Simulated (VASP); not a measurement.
Input of a VASP 6.6.1 run:

INCAR

```
PREC = Accurate
ENCUT = 750
EDIFF = 1E-6
ISMEAR = 0
SIGMA = 0.1
LREAL = False
LASPH = True
NELM = 120
ALGO = Normal
ISIF = 2
LWAVE = False
LCHARG = True
GGA = PS
LELF = True
LVHAR = True
NBANDS = 8
GGA_COMPAT = False
```

The input KPOINTS:

```
Automatic mesh
0
Gamma
  7 7 7
```

File POSCAR:

```
Li
1.0
   -1.7174578241      1.7174578241      1.7174578241
    1.7174578241     -1.7174578241      1.7174578241
    1.7174578241      1.7174578241     -1.7174578241
Li
1
Direct
    0.0000000000      0.0000000000      0.0000000000
```

Potentials or basis: VASP PAW PBE potentials, release 64 (Li_sv).

Run with:

```bash
$ cat potpaw_PBE.64/Li_sv/POTCAR > POTCAR
$ mpirun -np 1 vasp_std > vasp.out
```

(1) What does it give for the pressure?

(2) Estimate the band gap on the k mesh.

Answers

(1) -0.1 GPa.

(2) zero (an odd number of electrons rules out a gap without spin polarisation).

Caveat: the k points lie up to 0.37 Å⁻¹ apart, too coarse for converged energies and pressures of a metal; the PAW data sets were made with another functional, which shifts forces and pressure a little.

Time and hardware: the PBEsol single point behind this took 5.7 s on one MPI rank of AMD EPYC 7R13 (Zen 3). The host was shared, so the time is rough.
